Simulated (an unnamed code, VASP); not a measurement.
# Zn in VASP and in the unnamed code

```
Zn
1.0
     2.74474    0.00000    0.00000
    -1.37237    2.37702    0.00000
     0.00000    0.00000    4.79830
Zn
2
Direct
  0.33333 0.66667 0.25000
  0.66667 0.33333 0.75000
```

Change from the starting cell: strain +0.030 along x and y, -0.030 along z, atoms carried along.

Alike in both runs: task single point; functional PBEsol; k mesh 24 × 24 × 10; occupations gaussian, width 0.15 eV; no spin polarisation.

|  | VASP | unnamed code |
| --- | --- | --- |
| version | VASP 6.6.1 | unnamed code |
| potentials or method | VASP PAW PBE potentials, release 64 (Zn) | scalar-relativistic, plane waves, PAW |
| plane-wave cutoff (eV) | 520 | 420 |
| valence electrons in the cell | 24 | 24 |

The unnamed code gave:

| Item | Value |
| --- | --- |
| gap on the k mesh at the Fermi level (eV) | none |
| pressure (GPa) | -7.6 |
| traceless stress, the component that is largest in VASP (GPa) | 1.41 |

Question: Estimate VASP's values.

Answer: gap on the k mesh at the Fermi level (eV): none; pressure (GPa): -7.2; traceless stress, the component that is largest in VASP (GPa): 1.33.

VASP's potentials were made for PBE, not for PBEsol. A gap of «none» marks a metal or a gap that the smearing closes.

Cost of the runs:

|  | VASP | unnamed code |
| --- | --- | --- |
| wall time | not given | 13 s |
| run on | 1 core | 1 thread |
| processor | Intel Xeon 6975P-C (Granite Rapids) | Arm Neoverse V1 |
| launch command | `mpirun -np 1 vasp_std > vasp.out` | `dft run input.yaml --threads 1 --pin off --max-ram 2560MiB --backend cpu --events-out ev --progress --plain --runs-dir out` |

Each run was timed once on a host shared with other jobs, which can slow it. A time includes anything else that the run computed. The unnamed code was a development build. These times show the scale of the cost.
